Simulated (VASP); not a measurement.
Ta2Si2O:

```
Ta Si O
1.0
     2.28192    1.31747    4.93004
    -2.28192    1.31747    4.93004
     0.00000   -2.63494    4.93004
Ta Si O
2 2 1
Cartesian
  0.0000 0.0000 10.2866
  0.0000 0.0000 4.5036
  0.0000 0.0000 2.5194
  0.0000 0.0000 12.2707
  0.0000 0.0000 0.0000
```

The cell was generated, and may not be a known phase.

Base run:

```yaml
Program: VASP 6.6.1
Functional: PBE
Potentials_or_basis: VASP PAW PBE potentials, release 64 (Ta_pv, Si, O)
Cutoff: 520 eV
k_mesh: 6 × 6 × 6
Occupations: gaussian, width 0.1 eV
Spin: no spin polarisation
```

Its results: pressure 18.7 GPa; largest force 12.958 eV/Å.

Q: The run is repeated on the same cell with these changes: spin from no spin polarisation to collinear spin; further incar settings from ALGO = Normal; EDIFF = 1e-06; NBANDS = 26 to ALGO = Normal; EDIFF = 1e-06; NBANDS = 30. What comes out?

A: Pressure 18.7 GPa; net moment 0.40 μB per cell; site moments Ta +0.13; Si +0.00; O +0.01 μB; largest force 12.949 eV/Å.

Caveats: the stress differs along the axes, from -10 to 76 GPa; forces of over 1 eV/Å act on the atoms, so gaps and moduli don't describe the material at rest; a moment this small can come from the mesh or the smearing (at least some runs).

Cost: of two timed runs behind this (PBE single point; inputs of 5 atoms), the shorter needed 53 s of wall time and the longer 3.2 min, on one MPI rank of Intel Xeon 6975P-C (Granite Rapids). Launch command: `mpirun -np 1 vasp_std > vasp.out`. The hosts were shared with other jobs.
